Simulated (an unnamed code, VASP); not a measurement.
## One calculation of Te2Mo, two programs

```xyz
6
Lattice="6.3616 0.0000 0.0000 0.0000 3.4804 0.0000 -0.0857 0.0000 36.1759" Properties=species:S:1:pos:R:3 pbc="T T T"
Te    0.4655    2.6103   16.0430
Te    5.8104    0.8701   20.1329
Te    3.5915    0.8701   16.6155
Te    2.6844    2.6103   19.5604
Mo    5.1649    2.6103   18.1796
Mo    1.1110    0.8701   17.9963
```

Alike in both runs: task single point; functional LDA; k mesh 6 × 10 × 1; occupations methfessel-paxton of order 1, width 0.02 eV; no spin polarisation.

|  | VASP | unnamed code |
| --- | --- | --- |
| version | VASP 6.6.1 | unnamed code |
| potentials or method | VASP PAW LDA potentials, release 64 (Te, Mo_sv) | scalar-relativistic, plane waves, PAW |
| plane-wave cutoff (eV) | 520 | 420 |
| valence electrons in the cell | 52 | 92 |

The unnamed code gave:

| Item | Value |
| --- | --- |
| gap on the k mesh at the Fermi level (eV) | none |
| rms of the force components (eV/Å) | 0.215 |

Question: What did VASP give for the same quantities?

Answer: gap on the k mesh at the Fermi level (eV): none; rms of the force components (eV/Å): 0.194.

LDA's correlation is that of Perdew and Zunger in VASP and of Perdew and Wang (1992) in the unnamed code. Atom by atom the forces differ by 0.021 eV/Å (rms over components). A gap of «none» marks a metal or a gap that the smearing closes. VASP's potentials hold 52 valence electrons a cell and the unnamed code's 92, so a difference there can come from the potentials and not from the codes.

Neither program's run includes spin-orbit coupling.

Cost of the runs:

|  | VASP | unnamed code |
| --- | --- | --- |
| wall time | not given | 32 s |
| run on | 1 core | 1 thread |
| processor | Intel Xeon 6975P-C (Granite Rapids) | Intel Xeon 6975P-C (Granite Rapids) |
| launch command | `mpirun -np 1 vasp_std > vasp.out` | `dft run input.yaml --threads 1 --pin off --max-ram 2560MiB --backend cpu --events-out ev --progress --plain --runs-dir out` |

Each time is that of a single run on a shared host, so it is rough. A run may also have computed things that aren't shown. The unnamed code was a development build.
